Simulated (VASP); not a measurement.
# CmAs (F-43m) in VASP: settings compared

The runs below take CmAs through single point, with r2SCAN, PBE.

Everything below comes from runs of VASP 6.6.1. Logs are shortened: lines on timing, memory, paths and dates and some standing lists are left out, and cuts for length are marked.

### Step 1. The cell of the first run

It takes space group F-43m (No. 216, cubic). The conventional cell has a = 6.725 Å, b = 6.725 Å, c = 6.725 Å, α = 90.00°, β = 90.00°, γ = 90.00°. Within 3.8 Å of Cm (site symmetry -43m) lie 4 As at 2.91 Å. Within 3.8 Å of As (site symmetry -43m) lie 4 Cm at 2.91 Å.

### Step 2. Single point, r2SCAN, collinear spin (38.01 Å³/atom)

File POSCAR:

```
CmAs
1.0
    0.0000000000      3.3623356805      3.3623356805
    3.3623356805      0.0000000000      3.3623356805
    3.3623356805      3.3623356805      0.0000000000
Cm As
1 1
Direct
    0.0000000000      0.0000000000      0.0000000000
    0.2500000000      0.2500000000      0.2500000000
```

File INCAR.step1:

```
SYSTEM = CmAs
PREC = Accurate
ENCUT = 520
ISMEAR = 0
SIGMA = 0.05
LREAL = .False.
LASPH = .True.
NELM = 150
ISPIN = 2
MAGMOM = 7.48 0
LMAXMIX = 6
NBANDS = 22
GGA = PE
ALGO = Normal
EDIFF = 1E-4
LWAVE = .True.
LCHARG = .False.
```

File INCAR.step2:

```
SYSTEM = CmAs
PREC = Accurate
ENCUT = 520
EDIFF = 1E-6
ISMEAR = 0
SIGMA = 0.05
LREAL = .False.
LASPH = .True.
NELM = 150
ALGO = Normal
ISIF = 2
LWAVE = .False.
LCHARG = .False.
ISPIN = 2
MAGMOM = 7.48 0
LORBIT = 11
LMAXMIX = 6
METAGGA = R2SCAN
LMIXTAU = .True.
NBANDS = 22
ISTART = 1
```

File KPOINTS:

```
Automatic mesh
0
Gamma
  6 6 6
  0 0 0
```

Potentials or basis: VASP PAW PBE potentials, release 64 (Cm, As).

Command:

```sh
$ cat potpaw_PBE.64/Cm/POTCAR potpaw_PBE.64/As/POTCAR > POTCAR
$ cp INCAR.step1 INCAR
$ mpirun -np 1 vasp_std > vasp.out
$ cp INCAR.step2 INCAR
$ mpirun -np 1 vasp_std > vasp.out
```

OUTCAR:

```text
SYSTEM = CmAs
   PREC = Accurate
   ENCUT = 520
   EDIFF = 1E-6
   ISMEAR = 0
   LREAL = .False.
   LASPH = .True.
   NELM = 150
   ISIF = 2
   ISPIN = 2
   LORBIT = 11
   METAGGA = R2SCAN
   ISTART = 1

 ion  position               nearest neighbor table
   1  0.000  0.000  0.000-   2 2.91   2 2.91   2 2.91   2 2.91
   2  0.250  0.250  0.250-   1 2.91   1 2.91   1 2.91   1 2.91

  LATTYP: Found a face centered cubic cell.
 ALAT       =     6.7246713610

  Lattice vectors:

 A1 = (   0.0000000000,   3.3623356805,   3.3623356805)
 A2 = (   3.3623356805,   0.0000000000,   3.3623356805)
 A3 = (   3.3623356805,   3.3623356805,   0.0000000000)

Analysis of symmetry for initial positions (statically):
=====================================================================
 Subroutine PRICEL returns:
 Original cell was already a primitive cell.

 Routine SETGRP: Setting up the symmetry group for a
 face centered cubic supercell.

 Subroutine GETGRP returns: Found 24 space group operations
 (whereof 24 operations were pure point group operations)
 out of a pool of 48 trial point group operations.

The static configuration has the point symmetry T_d .

Analysis of symmetry for dynamics (positions and initial velocities):
=====================================================================
 Subroutine PRICEL returns:
 Original cell was already a primitive cell.

 Routine SETGRP: Setting up the symmetry group for a
 face centered cubic supercell.

 Subroutine GETGRP returns: Found 24 space group operations
 (whereof 24 operations were pure point group operations)
 out of a pool of 48 trial point group operations.

The dynamic configuration has the point symmetry T_d .

Analysis of structural, dynamic, and magnetic symmetry:
=====================================================================
 Subroutine PRICEL returns:
 Original cell was already a primitive cell.

 Routine SETGRP: Setting up the symmetry group for a
 face centered cubic supercell.

 Subroutine GETGRP returns: Found 24 space group operations
 (whereof 24 operations were pure point group operations)
 out of a pool of 48 trial point group operations.

The overall configuration has the point symmetry T_d .

 Subroutine INISYM returns: Found 24 space group operations
 (whereof 24 operations are pure point group operations),
 and found     1 'primitive' translations

----------------------------------------------------------------------------------------

                                     Primitive cell

  volume of cell :      76.0244

  direct lattice vectors                    reciprocal lattice vectors
     0.000000000  3.362335681  3.362335681    -0.148706152  0.148706152  0.148706152
     3.362335681  0.000000000  3.362335681     0.148706152 -0.148706152  0.148706152
     3.362335681  3.362335681  0.000000000     0.148706152  0.148706152 -0.148706152

  length of vectors
     4.755060721  4.755060721  4.755060721     0.257566610  0.257566610  0.257566610

  position of ions in fractional coordinates (direct lattice)
     0.000000000  0.000000000  0.000000000
     0.250000000  0.250000000  0.250000000

  ion indices of the primitive-cell ions
   primitive index   ion index
                 1           1
                 2           2

----------------------------------------------------------------------------------------

 KPOINTS: Automatic mesh

Automatic generation of k-mesh.
 Grid dimensions read from file:
 generate k-points for:    6    6    6

 Generating k-lattice:

  Cartesian coordinates                     Fractional coordinates (reciprocal lattice)
    -0.024784359  0.024784359  0.024784359     0.166666667  0.000000000  0.000000000
     0.024784359 -0.024784359  0.024784359     0.000000000  0.166666667  0.000000000
     0.024784359  0.024784359 -0.024784359     0.000000000  0.000000000  0.166666667

  Length of vectors
     0.042927768  0.042927768  0.042927768

  Shift w.r.t. Gamma in fractional coordinates (k-lattice)
     0.000000000  0.000000000  0.000000000

 Subroutine IBZKPT returns following result:
 ===========================================

 Found     16 irreducible k-points:

 Following reciprocal coordinates:
            Coordinates               Weight
  0.000000  0.000000  0.000000      1.000000
  0.166667  0.000000  0.000000      8.000000
  0.333333  0.000000  0.000000      8.000000
  0.500000  0.000000  0.000000      4.000000
  0.166667  0.166667  0.000000      6.000000
  0.333333  0.166667  0.000000     24.000000
[... 8 lines left out ...]
 -0.333333  0.333333  0.166667     24.000000
 -0.333333  0.500000  0.166667     12.000000
   k-points           NKPTS =     16   k-points in BZ     NKDIM =     16   number of bands    NBANDS=     22
   number of dos      NEDOS =    301   number of ions     NIONS =      2
   total plane-waves  NPLWV =  46656
   dimension x,y,z NGX =    36 NGY =   36 NGZ =   36
   dimension x,y,z NGXF=    72 NGYF=   72 NGZF=   72
   ions per type =               1   1
   NGX,Y,Z   is equivalent  to a cutoff of  12.59, 12.59, 12.59 a.u.
   NGXF,Y,Z  is equivalent  to a cutoff of  25.17, 25.17, 25.17 a.u.
 SYSTEM =  CmAs
   PREC   = accura    normal or accurate (medium, high low for compatibility)
   ISTART =      1    job   : 0-new  1-cont  2-samecut
   ICHARG =      0    charge: 1-file 2-atom 10-const
   ISPIN  =      2    spin polarized calculation?
   LNONCOLLINEAR =      F non collinear calculations
   LSORBIT =      F    spin-orbit coupling
   LASPH  =      T    aspherical Exc in radial PAW
   ENCUT  =  520.0 eV  38.22 Ry    6.18 a.u.   8.84  8.84  8.84*2*pi/ulx,y,z
   NELM   =    150;   NELMIN=  2; NELMDL=  0     # of ELM steps
   EDIFF  = 0.1E-05   stopping-criterion for ELM
   LREAL  =      F    real-space projection
   EDIFFG = 0.1E-04   stopping-criterion for IOM
   NSW    =      0    number of steps for IOM
   IBRION =     -1    ionic relax: 0-MD 1-quasi-New 2-CG
   NFREE  =      0    steps in history (QN), initial steepest desc. (CG)
   ISIF   =      2    stress and relaxation
   ISYM   =      2    0-nonsym 1-usesym 2-fastsym
   POTIM  = 0.5000    time-step for ionic-motion
   TEBEG  =    0.0;   TEEND  =   0.0 temperature during run
   PSTRESS=    0.0 pullay stress
   NELECT =      23.0000    total number of electrons
   NUPDOWN=      -1.0000    fix difference up-down
   EMIN   =  10.00;   EMAX   =-10.00  energy-range for DOS
   EFERMI =   0.00;   METHOD = LEGACY
   ISMEAR =     0;   SIGMA  =   0.05  broadening in eV -4-tet -1-fermi 0-gaus
   EFERMI_NEDOS =   21; number of points for ismear=-14 and -15
   IALGO  =     38    algorithm
   IMIX   =      4    mixing-type and parameters
     AMIX     =   0.40;   BMIX     =  1.00
     AMIX_MAG =   1.60;   BMIX_MAG =  1.00
  volume/ion in A,a.u.               =      38.01       256.52
  Fermi-wavevector in a.u.,A,eV,Ry     =   1.099005  2.076819 16.433283  1.207812
  Thomas-Fermi vector in A             =   2.235392
   LORBIT       =     11    0 simple, 1 ext, 2 COOP (PROOUT), +10 PAW based schemes
   METAGGA = R2SCAN    functional components
   LHFCALC =     F    Hartree Fock is set to
   AEXX    =    0.0000 exact exchange contribution
   IVDW    =     0    specifies the selected vdW correction
   LEPSILON=     F    determine dielectric tensor
   LRPA    =     F    only Hartree local field effects (RPA)
 spin polarized calculation
 Gauss-broadening in eV      SIGMA  =   0.05
  energy-cutoff  :      520.00
  volume of cell :       76.02
 maximum number of plane-waves:      2085
   NGX = 17   NGY = 17   NGZ = 17

 number of electron      23.0000000 magnetization       6.9999998

 Free energy of the ion-electron system (eV)
  ---------------------------------------------------
  ext. energy  EPLUGINS =         0.00000000
  ---------------------------------------------------
  free energy    TOTEN  =      -111.55073893 eV

  energy without entropy =     -111.55073893  energy(sigma->0) =     -111.55073893

 E-fermi :   3.4056     XC(G=0):  -8.8810

 val. band max:        3.0614110705   @ k =  -0.3333   0.5000   0.1667
 cond. band min:       4.5359518894   @ k =  -0.3333   0.5000   0.1667
 fundamental gap:      1.4745408189
 Fermi energy:         3.4055623842

 spin component 1

 k-point     1 :       0.0000    0.0000    0.0000
  band No.  band energies     occupation
      1     -50.0350      1.00000
      2     -19.0830      1.00000
      3     -19.0830      1.00000
      4     -19.0830      1.00000
      5      -6.5984      1.00000
      6       0.2935      1.00000
[... 14 lines left out ...]
     21      10.0912      0.00000
     22      12.1025      0.00000
[... 351 lines left out ...]
 k-point    16 :      -0.3333    0.5000    0.1667
  band No.  band energies     occupation
      1     -50.0339      1.00000
      2     -19.1645      1.00000
      3     -19.1220      1.00000
      4     -19.1127      1.00000
      5      -5.7839      1.00000
      6       0.0617      1.00000
[... 14 lines left out ...]
     21      11.3249      0.00000
     22      11.5011      0.00000
 Fermi energy:         3.4055623842

 spin component 2

 k-point     1 :       0.0000    0.0000    0.0000
  band No.  band energies     occupation
      1     -45.4559      1.00000
      2     -16.1402      1.00000
      3     -16.1402      1.00000
      4     -16.1402      1.00000
      5      -6.6306      1.00000
      6       2.1504      1.00000
[... 14 lines left out ...]
     21      10.9790      0.00000
     22      13.1989      0.00000
[... 352 lines left out ...]
  band No.  band energies     occupation
      1     -45.4540      1.00000
      2     -16.2831      1.00000
      3     -16.2013      1.00000
      4     -16.1873      1.00000
      5      -5.7753      1.00000
      6       1.2157      1.00000
[... 14 lines left out ...]
     21      12.2408      0.00000
     22      12.5057      0.00000

------------------------ aborting loop because EDIFF is reached ----------------------------------------

  FORCE on cell =-STRESS in cart. coord.  units (eV):
  Direction    XX          YY          ZZ          XY          YZ          ZX
  --------------------------------------------------------------------------------------
  -------------------------------------------------------------------------------------
  Total       -1.5375457     -1.5375457     -1.5375457      0.0000000      0.0000000      0.0000000
  in kB      -32.4030134    -32.4030134    -32.4030134      0.0000000      0.0000000      0.0000000
  external PRESSURE =     -32.4030134 kB  Pullay stress =       0.0000000 kB

 VOLUME and BASIS-vectors are now :
 -----------------------------------------------------------------------------
  energy-cutoff  :      520.00
  volume of cell :       76.02
      direct lattice vectors                 reciprocal lattice vectors
     0.000000000  3.362335681  3.362335681    -0.148706152  0.148706152  0.148706152
     3.362335681  0.000000000  3.362335681     0.148706152 -0.148706152  0.148706152
     3.362335681  3.362335681  0.000000000     0.148706152  0.148706152 -0.148706152

 POSITION                                       TOTAL-FORCE (eV/Angst)
 -----------------------------------------------------------------------------------
      0.00000      0.00000      0.00000        -0.000000     -0.000000     -0.000000
      1.68117      1.68117      1.68117         0.000000      0.000000      0.000000
 -----------------------------------------------------------------------------------
    total drift:                                0.000006      0.000006      0.000006

  FREE ENERGIE OF THE ION-ELECTRON SYSTEM (eV)
  ---------------------------------------------------
  free  energy   TOTEN  =      -111.5507389276 eV

  energy  without entropy=     -111.5507389276  energy(sigma->0) =     -111.55073893

 total charge

# of ion       s       p       d       f       tot
--------------------------------------------------
    1        2.173   6.299   0.621   6.971  16.063
    2        1.203   1.677   0.007   0.000   2.888
--------------------------------------------------
tot          3.376   7.976   0.628   6.971  18.951

 magnetization (x)

# of ion       s       p       d       f       tot
--------------------------------------------------
    1        0.038  -0.360   0.137   6.788   6.603
    2       -0.011  -0.076   0.003   0.000  -0.083
--------------------------------------------------
tot          0.027  -0.435   0.140   6.788   6.519
```

Run time: 5 min. Hardware: 1 thread of AMD EPYC 9R14 (Zen 4), shared host; peak memory 0.26 GiB.

Results:

```
Free energy                                           : -111.5507 eV
Pressure                                              : -3.2 GPa
Band gap on the k mesh                                : 1.47 eV
Net moment                                            : 7.00 μB per cell
Site moments                                          : Cm +6.60; As -0.08 μB
Valence electrons inside the program's atomic spheres : Cm 16.06; As 2.89
```

Caveat: the magnetic or orbital state may not be the lowest; the cell stands under tension; the PAW data sets were made with another functional, which shifts forces and pressure a little; spin-orbit coupling is left out, which moves the levels of the heavy elements.

### Step 3. Single point, PBE, collinear spin

This run uses another cell than the first one, of 37.75 Å³/atom.

File INCAR:

```
PREC = Accurate
ENCUT = 600
EDIFF = 1E-6
ISMEAR = 0
SIGMA = 0.05
LREAL = F
LASPH = T
NELM = 200
ALGO = Normal
ISIF = 2
LWAVE = F
LCHARG = F
ISPIN = 2
MAGMOM = 7 0
LORBIT = 11
LMAXMIX = 6
GGA = PE
NBANDS = 28
GGA_COMPAT = F
```

File KPOINTS:

```
Automatic mesh
0
Gamma
  6 6 6
```

File POSCAR:

```
CmAs
1.0
    0.0000000000      3.3546856537      3.3546856537
    3.3546856537      0.0000000000      3.3546856537
    3.3546856537      3.3546856537      0.0000000000
Cm As
1 1
Direct
    0.0000000000      0.0000000000      0.0000000000
    0.2500000000      0.2500000000      0.2500000000
```

Potentials or basis: VASP PAW PBE potentials, release 64 (Cm, As_d).

Command:

```sh
$ cat potpaw_PBE.64/Cm/POTCAR potpaw_PBE.64/As_d/POTCAR > POTCAR
$ mpirun -np 1 vasp_std > vasp.out
```

OUTCAR:

```text
PREC = Accurate
   ENCUT = 600
   EDIFF = 1E-6
   ISMEAR = 0
   LREAL = F
   LASPH = T
   NELM = 200
   ISIF = 2
   ISPIN = 2
   LORBIT = 11
   GGA = PE

 ion  position               nearest neighbor table
   1  0.000  0.000  0.000-   2 2.91   2 2.91   2 2.91   2 2.91
   2  0.250  0.250  0.250-   1 2.91   1 2.91   1 2.91   1 2.91

  LATTYP: Found a face centered cubic cell.
 ALAT       =     6.7093713074

  Lattice vectors:

 A1 = (   0.0000000000,   3.3546856537,   3.3546856537)
 A2 = (   3.3546856537,   0.0000000000,   3.3546856537)
 A3 = (   3.3546856537,   3.3546856537,   0.0000000000)

Analysis of symmetry for initial positions (statically):
=====================================================================
 Subroutine PRICEL returns:
 Original cell was already a primitive cell.

 Routine SETGRP: Setting up the symmetry group for a
[... 688 lines left out ...]
      3     -30.9476      1.00000
      4     -30.9476      1.00000
      5     -30.9411      1.00000
      6     -30.9411      1.00000
[... 485 lines left out ...]
     27      11.3782      0.00000
     28      12.3767      0.00000

------------------------ aborting loop because EDIFF is reached ----------------------------------------

  FORCE on cell =-STRESS in cart. coord.  units (eV):
  Direction    XX          YY          ZZ          XY          YZ          ZX
  --------------------------------------------------------------------------------------
  -------------------------------------------------------------------------------------
  Total       -1.6221188     -1.6221188     -1.6221188      0.0000000      0.0000000      0.0000000
  in kB      -34.4197531    -34.4197531    -34.4197531      0.0000000      0.0000000      0.0000000
  external PRESSURE =     -34.4197531 kB  Pullay stress =       0.0000000 kB

 VOLUME and BASIS-vectors are now :
 -----------------------------------------------------------------------------
  energy-cutoff  :      600.00
  volume of cell :       75.51
      direct lattice vectors                 reciprocal lattice vectors
     0.000000000  3.354685654  3.354685654    -0.149045261  0.149045261  0.149045261
     3.354685654  0.000000000  3.354685654     0.149045261 -0.149045261  0.149045261
     3.354685654  3.354685654  0.000000000     0.149045261  0.149045261 -0.149045261

 POSITION                                       TOTAL-FORCE (eV/Angst)
 -----------------------------------------------------------------------------------
      0.00000      0.00000      0.00000        -0.000000     -0.000000     -0.000000
      1.67734      1.67734      1.67734         0.000000      0.000000      0.000000
 -----------------------------------------------------------------------------------
    total drift:                                0.000000      0.000000      0.000000

  FREE ENERGIE OF THE ION-ELECTRON SYSTEM (eV)
  ---------------------------------------------------
  free  energy   TOTEN  =       -19.4647139107 eV

  energy  without entropy=      -19.4336015841  energy(sigma->0) =      -19.44915775

 total charge

# of ion       s       p       d       f       tot
--------------------------------------------------
    1        2.174   6.248   0.530   7.255  16.207
    2        1.459   2.170  10.006   0.000  13.635
--------------------------------------------------
tot          3.633   8.418  10.536   7.255  29.843

 magnetization (x)

# of ion       s       p       d       f       tot
--------------------------------------------------
    1        0.002  -0.025   0.007   1.053   1.037
    2       -0.003  -0.048   0.004   0.000  -0.047
--------------------------------------------------
tot         -0.001  -0.072   0.010   1.053   0.990
```

stdout:

```text
POSCAR found type information on POSCAR CmAs
 POSCAR found :  2 types and       2 ions
 scaLAPACK will be used
 LDA part: xc-table for (Slater+PW92), standard interpolation
 POSCAR, INCAR and KPOINTS ok, starting setup
 FFT: planning ... GRIDC
 FFT: planning ... GRID_SOFT
 FFT: planning ... GRID
 WAVECAR not read
 entering main loop
```

Wall time 3.1 min (1 thread of Intel Xeon 6975P-C (Granite Rapids), shared host); peak memory 0.36 GiB.

Results:

| Property | Result |
| --- | --- |
| Free energy | -19.4647 eV |
| Pressure | -3.4 GPa |
| Net moment | 0.95 μB per cell |
| Site moments | Cm +1.04; As -0.05 μB |
| Valence electrons inside the program's atomic spheres | Cm 16.21; As 13.63 |

Caveat: the magnetic or orbital state may not be the lowest; the cell stands under tension; spin-orbit coupling is left out, which moves the levels of the heavy elements.
